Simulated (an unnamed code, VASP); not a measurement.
# GaBAs2 in VASP and in the unnamed code

```
B As Ga
1.0
    -2.63496    2.63496    5.10584
     2.63496   -2.63496    5.10584
     2.63496    2.63496   -5.10584
B As Ga
2 4 2
Direct
  0.00000 0.00000 0.00000
  0.75000 0.25000 0.50000
  0.37500 0.32335 0.44835
  0.07335 0.62500 0.94835
  0.87500 0.92665 0.55165
  0.67665 0.12500 0.05165
  0.50000 0.50000 0.00000
  0.25000 0.75000 0.50000
```

Alike in both runs: task single point; functional PBE0; k mesh 4 × 4 × 4; no spin polarisation.

|  | VASP | unnamed code |
| --- | --- | --- |
| version | VASP 6.6.1 | unnamed code |
| potentials or method | VASP PAW PBE potentials, release 64 (B, As, Ga_d) | plane waves, PAW |
| plane-wave cutoff (eV) | 520 | 420 |
| occupations | gaussian, width 0.01 eV | fixed |
| valence electrons in the cell | 52 | 92 |

The unnamed code gave:

- gap on the k mesh at the Fermi level (eV): 2.19
- pressure (GPa): -0.3
- rms of the force components (eV/Å): 0.049

What did VASP give for the same quantities?

gap on the k mesh at the Fermi level (eV): 2.23; pressure (GPa): -0.5; rms of the force components (eV/Å): 0.044.

VASP's potentials hold 52 valence electrons a cell and the unnamed code's 92, so a difference there can come from the potentials and not from the codes. The unnamed code's warnings: stress exchange threshold loose, stress scf threshold loose.

The k mesh is coarse, so the values compare programs but aren't converged.

Cost of the runs:

|  | VASP | unnamed code |
| --- | --- | --- |
| wall time | not given | 204 s |
| run on | 4 cores (one MPI rank each) | 4 threads |
| processor | Intel Xeon Platinum 8559C (Emerald Rapids) | AMD EPYC 7R43 (Zen 3) |
| launch command | `mpirun -np 4 vasp_std > vasp.out` | `dft run input.yaml --threads 4 --pin off --max-ram 6451MiB --backend cpu --events-out ev --progress --plain --runs-dir out` |

Each run was timed once on a host shared with other jobs, which can slow it. A run may also have computed things that aren't shown. The unnamed code was a development build.
